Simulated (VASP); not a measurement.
# Fe6Ag in VASP: single point with PBE

Aim: the single point of Fe6Ag with PBE.

All numbers are computed with VASP 6.6.1; they aren't measurements. Logs are shortened: lines on timing, memory, paths and dates and some standing lists are left out, and cuts for length are marked.

### Step 1. The cell of the first run

The cell holds a slab with vacuum, 7 atoms: a = 2.832 Å, b = 2.832 Å, c = 26.079 Å, α = 90.00°, β = 90.00°, γ = 90.00°.

### Step 2. Single point, PBE, collinear spin, ferromagnetic start

Contents of INCAR:

```
PREC = Accurate ; ENCUT = 520
EDIFF = 1E-6 ; ISMEAR = 0
SIGMA = 0.1 ; LREAL = F
LASPH = T ; NELM = 200
ALGO = Normal ; ISIF = 2
LWAVE = F ; LCHARG = F
ISPIN = 2 ; MAGMOM = 3.24 2.6 2.67 2.71 2.61 3.23 1
LORBIT = 11 ; LMAXMIX = 4
LDIPOL = T ; IDIPOL = 3
DIPOL = 0.5 0.5 0.493 ; GGA = PE
NBANDS = 42 ; GGA_COMPAT = F
NELMDL = -8
```

Contents of KPOINTS:

```
Automatic mesh
0
Gamma
  10 10 1
```

Contents of POSCAR:

```
Fe6Ag
1.0
    2.8315796509      0.0000000000      0.0000000000
    0.0000000000      2.8315796509      0.0000000000
    0.0000000000      0.0000000000     26.0789491272
Fe Ag
6 1
Direct
    0.5000000000      0.5000000000      0.3259333786
    0.0000000000      0.0000000000      0.3802219858
    0.5000000000      0.5000000000      0.4345105930
    0.0000000000      0.0000000000      0.4899791220
    0.5000000000      0.5000000000      0.5444457104
    0.0000000000      0.0000000000      0.6000767208
    0.5000000000      0.5000000000      0.6734764679
```

Potentials or basis: VASP PAW PBE potentials, release 64 (Fe, Ag).

Started as:

```sh
> cat potpaw_PBE.64/Fe/POTCAR potpaw_PBE.64/Ag/POTCAR > POTCAR
> mpirun -np 1 vasp_std > vasp.out
```

OUTCAR:

```text
PREC = Accurate
   ENCUT = 520
   EDIFF = 1E-6
   ISMEAR = 0
   LREAL = F
   LASPH = T
   NELM = 200
   ISIF = 2
   ISPIN = 2
   LORBIT = 11
   GGA = PE
   NELMDL = -8

 ion  position               nearest neighbor table
   1  0.500  0.500  0.326-   2 2.45   2 2.45   2 2.45   2 2.45   3 2.83
   2  0.000  0.000  0.380-   1 2.45   3 2.45   1 2.45   3 2.45   1 2.45   3 2.45   1 2.45   3 2.45
                             4 2.86
   3  0.500  0.500  0.435-   2 2.45   2 2.45   2 2.45   2 2.45   4 2.47   4 2.47   4 2.47   4 2.47
                             1 2.83   5 2.87
   4  0.000  0.000  0.490-   5 2.45   5 2.45   5 2.45   5 2.45   3 2.47   3 2.47   3 2.47   3 2.47
                             2 2.86   6 2.87
   5  0.500  0.500  0.544-   4 2.45   4 2.45   4 2.45   4 2.45   6 2.47   6 2.47   6 2.47   6 2.47
                             3 2.87   7 3.36
   6  0.000  0.000  0.600-   5 2.47   5 2.47   5 2.47   5 2.47   7 2.77   7 2.77   7 2.77   7 2.77
                             4 2.87
   7  0.500  0.500  0.673-   6 2.77   6 2.77   6 2.77   6 2.77   5 3.36

  LATTYP: Found a simple tetragonal cell.
 ALAT       =     2.8315796509
 C/A-ratio  =     9.2100355075

  Lattice vectors:

 A1 = (   2.8315796509,   0.0000000000,   0.0000000000)
 A2 = (   0.0000000000,   2.8315796509,   0.0000000000)
 A3 = (   0.0000000000,   0.0000000000,  26.0789491272)

Analysis of symmetry for initial positions (statically):
=====================================================================
 Subroutine PRICEL returns:
 Original cell was already a primitive cell.

 Routine SETGRP: Setting up the symmetry group for a
 simple tetragonal supercell.

 Subroutine GETGRP returns: Found  8 space group operations
 (whereof  8 operations were pure point group operations)
 out of a pool of 16 trial point group operations.

The static configuration has the point symmetry C_4v.

Analysis of symmetry for dynamics (positions and initial velocities):
=====================================================================
 Subroutine PRICEL returns:
 Original cell was already a primitive cell.

 Routine SETGRP: Setting up the symmetry group for a
 simple tetragonal supercell.

 Subroutine GETGRP returns: Found  8 space group operations
 (whereof  8 operations were pure point group operations)
 out of a pool of 16 trial point group operations.

The dynamic configuration has the point symmetry C_4v.

Analysis of structural, dynamic, and magnetic symmetry:
=====================================================================
 Subroutine PRICEL returns:
 Original cell was already a primitive cell.

 Routine SETGRP: Setting up the symmetry group for a
 simple tetragonal supercell.

 Subroutine GETGRP returns: Found  8 space group operations
 (whereof  8 operations were pure point group operations)
 out of a pool of 16 trial point group operations.

The overall configuration has the point symmetry C_4v.

 Subroutine INISYM returns: Found  8 space group operations
 (whereof  8 operations are pure point group operations),
 and found     1 'primitive' translations

----------------------------------------------------------------------------------------

                                     Primitive cell

  volume of cell :     209.0969

  direct lattice vectors                    reciprocal lattice vectors
     2.831579651  0.000000000  0.000000000     0.353159764  0.000000000  0.000000000
     0.000000000  2.831579651  0.000000000     0.000000000  0.353159764  0.000000000
     0.000000000  0.000000000 26.078949127     0.000000000  0.000000000  0.038345103

  length of vectors
     2.831579651  2.831579651 26.078949127     0.353159764  0.353159764  0.038345103

  position of ions in fractional coordinates (direct lattice)
     0.500000000  0.500000000  0.325933379
     0.000000000  0.000000000  0.380221986
     0.500000000  0.500000000  0.434510593
     0.000000000  0.000000000  0.489979122
     0.500000000  0.500000000  0.544445710
     0.000000000  0.000000000  0.600076721
     0.500000000  0.500000000  0.673476468

  ion indices of the primitive-cell ions
   primitive index   ion index
                 1           1
                 2           2
                 3           3
                 4           4
                 5           5
                 6           6
                 7           7

----------------------------------------------------------------------------------------

 KPOINTS: Automatic mesh

Automatic generation of k-mesh.
 Grid dimensions read from file:
 generate k-points for:   10   10    1

 Generating k-lattice:

  Cartesian coordinates                     Fractional coordinates (reciprocal lattice)
     0.035315976  0.000000000  0.000000000     0.100000000  0.000000000  0.000000000
     0.000000000  0.035315976  0.000000000     0.000000000  0.100000000  0.000000000
     0.000000000  0.000000000  0.038345103     0.000000000  0.000000000  1.000000000

  Length of vectors
     0.035315976  0.035315976  0.038345103

  Shift w.r.t. Gamma in fractional coordinates (k-lattice)
     0.000000000  0.000000000  0.000000000

 Subroutine IBZKPT returns following result:
 ===========================================

 Found     21 irreducible k-points:

 Following reciprocal coordinates:
            Coordinates               Weight
  0.000000  0.000000  0.000000      1.000000
  0.100000  0.000000  0.000000      4.000000
  0.200000  0.000000  0.000000      4.000000
  0.300000  0.000000  0.000000      4.000000
  0.400000  0.000000  0.000000      4.000000
  0.500000  0.000000  0.000000      2.000000
[... 13 lines left out ...]
  0.500000  0.400000  0.000000      4.000000
  0.500000  0.500000  0.000000      1.000000
   k-points           NKPTS =     21   k-points in BZ     NKDIM =     21   number of bands    NBANDS=     42
   number of dos      NEDOS =    301   number of ions     NIONS =      7
   total plane-waves  NPLWV = 112896
   dimension x,y,z NGX =    24 NGY =   24 NGZ =  196
   dimension x,y,z NGXF=    48 NGYF=   48 NGZF=  392
   ions per type =               6   1
   NGX,Y,Z   is equivalent  to a cutoff of  14.09, 14.09, 12.49 a.u.
   NGXF,Y,Z  is equivalent  to a cutoff of  28.18, 28.18, 24.99 a.u.
 SYSTEM =  unknown system
   PREC   = accura    normal or accurate (medium, high low for compatibility)
   ISTART =      0    job   : 0-new  1-cont  2-samecut
   ICHARG =      2    charge: 1-file 2-atom 10-const
   ISPIN  =      2    spin polarized calculation?
   LNONCOLLINEAR =      F non collinear calculations
   LSORBIT =      F    spin-orbit coupling
   LASPH  =      T    aspherical Exc in radial PAW
   ENCUT  =  520.0 eV  38.22 Ry    6.18 a.u.   5.26  5.26 48.49*2*pi/ulx,y,z
   NELM   =    200;   NELMIN=  2; NELMDL= -8     # of ELM steps
   EDIFF  = 0.1E-05   stopping-criterion for ELM
   LREAL  =      F    real-space projection
   EDIFFG = 0.1E-04   stopping-criterion for IOM
   NSW    =      0    number of steps for IOM
   IBRION =     -1    ionic relax: 0-MD 1-quasi-New 2-CG
   NFREE  =      0    steps in history (QN), initial steepest desc. (CG)
   ISIF   =      2    stress and relaxation
   ISYM   =      2    0-nonsym 1-usesym 2-fastsym
   POTIM  = 0.5000    time-step for ionic-motion
   TEBEG  =    0.0;   TEEND  =   0.0 temperature during run
   PSTRESS=    0.0 pullay stress
   NELECT =      59.0000    total number of electrons
   NUPDOWN=      -1.0000    fix difference up-down
   EMIN   =  10.00;   EMAX   =-10.00  energy-range for DOS
   EFERMI =   0.00;   METHOD = LEGACY
   ISMEAR =     0;   SIGMA  =   0.10  broadening in eV -4-tet -1-fermi 0-gaus
   EFERMI_NEDOS =   21; number of points for ismear=-14 and -15
   IALGO  =     38    algorithm
   IMIX   =      4    mixing-type and parameters
     AMIX     =   0.40;   BMIX     =  1.00
     AMIX_MAG =   1.60;   BMIX_MAG =  1.00
  volume/ion in A,a.u.               =      29.87       201.58
  Fermi-wavevector in a.u.,A,eV,Ry     =   1.073766  2.029123 15.687154  1.152973
  Thomas-Fermi vector in A             =   2.209575
   LORBIT       =     11    0 simple, 1 ext, 2 COOP (PROOUT), +10 PAW based schemes
   GGA     = PE    functional components
   LHFCALC =     F    Hartree Fock is set to
   AEXX    =    0.0000 exact exchange contribution
   IVDW    =     0    specifies the selected vdW correction
   LEPSILON=     F    determine dielectric tensor
   LRPA    =     F    only Hartree local field effects (RPA)
 spin polarized calculation
 Gauss-broadening in eV      SIGMA  =   0.10
  energy-cutoff  :      520.00
  volume of cell :      209.10
 maximum number of plane-waves:      5680
 NGX is ok and might be reduce to    24

 dipolmoment           0.000000      0.000000     -0.000141 electrons x Angstroem

 number of electron      59.0000026 magnetization      15.2939738

 dipolmoment           0.000000      0.000000      0.017320 electrons x Angstroem

 Free energy of the ion-electron system (eV)
  ---------------------------------------------------
  ext. energy  EPLUGINS =         0.00000000
  ---------------------------------------------------
  free energy    TOTEN  =       -49.99628805 eV

  energy without entropy =      -49.95946043  energy(sigma->0) =      -49.97787424

 E-fermi :   0.3228     XC(G=0):  -6.0784

 val. band max:        0.3225663677   @ k =   0.1000   0.0000   0.0000
 cond. band min:       0.3259319026   @ k =   0.2000   0.1000   0.0000
 fundamental gap:      0.0033655349
 Fermi energy:         0.3228017793

 spin component 1

 k-point     1 :       0.0000    0.0000    0.0000
  band No.  band energies     occupation
      1      -7.8093      1.00000
      2      -6.9689      1.00000
      3      -5.8333      1.00000
      4      -5.4477      1.00000
      5      -5.2774      1.00000
      6      -4.4619      1.00000
[... 913 lines left out ...]
     40       5.3114      0.00000
     41       5.3114      0.00000
 Fermi energy:         0.3228017793

 spin component 2

 k-point     1 :       0.0000    0.0000    0.0000
  band No.  band energies     occupation
      1      -7.5993      1.00000
      2      -6.7214      1.00000
      3      -5.6776      1.00000
      4      -5.3962      1.00000
      5      -5.0052      1.00000
      6      -3.7188      1.00000
[... 913 lines left out ...]
     40       6.2126      0.00000
     41       6.2126      0.00000
 [bands above 41 left out]

------------------------ aborting loop because EDIFF is reached ----------------------------------------

 vacuum level on the upper side and lower side of the slab       (xc-potential included)         0.234        -0.139

  FORCE on cell =-STRESS in cart. coord.  units (eV):
  Direction    XX          YY          ZZ          XY          YZ          ZX
  --------------------------------------------------------------------------------------
  -------------------------------------------------------------------------------------
  Total       -1.1857233     -1.1857233      0.1632650      0.0000000      0.0000000      0.0000000
  in kB       -9.0854468     -9.0854468      1.2509966      0.0000000      0.0000000      0.0000000
  external PRESSURE =      -5.6399657 kB  Pullay stress =       0.0000000 kB

 VOLUME and BASIS-vectors are now :
 -----------------------------------------------------------------------------
  energy-cutoff  :      520.00
  volume of cell :      209.10
      direct lattice vectors                 reciprocal lattice vectors
     2.831579651  0.000000000  0.000000000     0.353159764  0.000000000  0.000000000
     0.000000000  2.831579651  0.000000000     0.000000000  0.353159764  0.000000000
     0.000000000  0.000000000 26.078949127     0.000000000  0.000000000  0.038345103

 POSITION                                       TOTAL-FORCE (eV/Angst)
 -----------------------------------------------------------------------------------
      1.41579      1.41579      8.50000        -0.000000      0.000000      0.068774
      0.00000      0.00000      9.91579         0.000000      0.000000     -0.269865
      1.41579      1.41579     11.33158         0.000000      0.000000      0.180332
      0.00000      0.00000     12.77814         0.000000      0.000000      0.023128
      1.41579      1.41579     14.19857         0.000000      0.000000      0.019025
      0.00000      0.00000     15.64937         0.000000     -0.000000     -0.018346
      1.41579      1.41579     17.56356         0.000000      0.000000     -0.003047
 -----------------------------------------------------------------------------------
    total drift:                                0.000000     -0.000000      0.000250

  FREE ENERGIE OF THE ION-ELECTRON SYSTEM (eV)
  ---------------------------------------------------
  free  energy   TOTEN  =       -49.9962880488 eV

  energy  without entropy=      -49.9594604325  energy(sigma->0) =      -49.97787424

 vacuum level on the upper side and lower side of the slab         4.542         4.139

 total charge

# of ion       s       p       d       tot
------------------------------------------
    1        0.454   0.337   6.133   6.924
    2        0.482   0.525   6.267   7.274
    3        0.483   0.532   6.232   7.247
    4        0.480   0.529   6.239   7.247
    5        0.482   0.516   6.251   7.249
    6        0.437   0.416   6.159   7.012
    7        0.466   0.248   9.151   9.865
--------------------------------------------------
tot          3.283   3.102  46.432  52.818

 magnetization (x)

# of ion       s       p       d       tot
------------------------------------------
    1        0.009  -0.003   2.955   2.961
    2       -0.019  -0.053   2.379   2.307
    3       -0.011  -0.055   2.460   2.394
    4       -0.015  -0.054   2.384   2.314
    5       -0.016  -0.053   2.429   2.360
    6       -0.004  -0.010   2.784   2.770
    7       -0.021  -0.007   0.049   0.021
--------------------------------------------------
tot         -0.076  -0.236  15.440  15.128
```

Wall time 38 min (1 thread of Intel Xeon 8259CL, shared host); peak memory 0.59 GiB.

Results:

```yaml
Free_energy: -49.9963 eV
Largest_force: 0.270 eV/Å
Net_moment: 15.29 μB per cell
Site_moments: Fe +2.96, +2.31, +2.39, +2.36, +2.77 (each value once); Ag +0.02 μB
Valence_electrons_inside_the_program's_atomic_spheres: Fe 6.92, 7.27, 7.25, 7.01 (each value once); Ag 9.87
```

Forces on the atoms (eV/Å):
```
Fe   0.000  0.000  0.069
Fe   0.000  0.000 -0.270
Fe   0.000  0.000  0.180
Fe   0.000  0.000  0.023
Fe   0.000  0.000  0.019
Fe   0.000  0.000 -0.018
Ag   0.000  0.000 -0.003
```

Levels at points of the mesh, in eV from the Fermi level:
Spin up:
```
           k point  band 34  band 35  band 36  band 37  band 38  band 39  band 40  band 41
(0.00, 0.00, 0.00)    -1.02    -0.88    -0.56    -0.29    -0.29    -0.16    -0.14     1.13
(0.50, 0.00, 0.00)    -0.05     0.06     0.07     0.09     0.13     0.27     0.35     0.39
(0.50, 0.50, 0.00)    -0.64    -0.64     1.23     1.23     3.11     3.11     4.99     4.99
```
Spin down:
| k point | band 19 | band 20 | band 21 | band 22 | band 23 | band 24 | band 25 | band 26 |
| --- | --- | --- | --- | --- | --- | --- | --- | --- |
| (0.00, 0.00, 0.00) | -0.20 | -0.20 | -0.09 | 0.06 | 0.06 | 0.24 | 0.25 | 0.60 |
| (0.50, 0.00, 0.00) | -0.72 | -0.30 | -0.14 | 0.02 | 0.02 | 0.11 | 0.24 | 0.51 |
| (0.50, 0.50, 0.00) | -1.27 | -0.41 | -0.41 | 1.26 | 1.27 | 1.28 | 1.28 | 1.74 |
